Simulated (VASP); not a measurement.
Runs of VASP 6.6.1 on Cr. The structure is that of space group P6_3/mmc (No. 194), or close to it. The cells are those of the table. 

```tsv
task	potentials or basis	cell	cutoff (eV)	second run	k mesh for the DOS	occupations for the DOS	gap on the mesh (eV)	pressure (GPa)
single point	VASP PAW PBE potentials, release 64 (Cr_sv)	a = 2.076, b = 2.076, c = 3.323 Å, angles 90.0, 90.0, 120.0°, 2 atoms	600	valence_matched	-	-	none	523.1
single point	VASP PAW PBE potentials, release 64 (Cr_pv)	a = 2.490, b = 2.490, c = 4.445 Å, angles 90.0, 90.0, 120.0°, 2 atoms	520	-	-	-	none	-0.4
single point	VASP PAW PBE potentials, release 64 (Cr_pv)	a = 2.426, b = 2.426, c = 4.305 Å, angles 90.0, 90.0, 120.0°, 2 atoms	520	-	-	-	none	(b)
single point	VASP PAW PBE potentials, release 64 (Cr_pv)	a = 2.158, b = 2.158, c = 3.548 Å, angles 90.0, 90.0, 120.0°, 2 atoms	520	-	-	-	none	327.5
single point	VASP PAW PBE potentials, release 64 (Cr_pv)	a = 2.359, b = 2.359, c = 4.158 Å, angles 90.0, 90.0, 120.0°, 2 atoms	520	-	-	-	none	58.0
single point	VASP PAW PBE potentials, release 64 (Cr_pv)	a = 2.076, b = 2.076, c = 3.323 Å, angles 90.0, 90.0, 120.0°, 2 atoms	520	-	-	-	none	(a)
```

Alike in all rows: level PBE; no spin polarisation; k mesh 17 × 17 × 9; smearing fermi-dirac 0.1 eV.

Q: Fill in the values left out.

A: (a) 551.9; (b) 22.7.

Caveats: the run has no spin polarisation.

A gap of «none» marks levels without a gap at the run's occupations.

The runs don't all hold the same shells in valence.

Timing: 6 timed runs behind this (PBE single point; inputs of 2 atoms) needed 16 to 42 s of wall time each (median 27 s), on one MPI rank of Intel Xeon 6975P-C (Granite Rapids) or Intel Xeon Platinum 8559C (Emerald Rapids). Launch command: `mpirun -np 1 vasp_std > vasp.out`. The hosts were shared with other jobs.
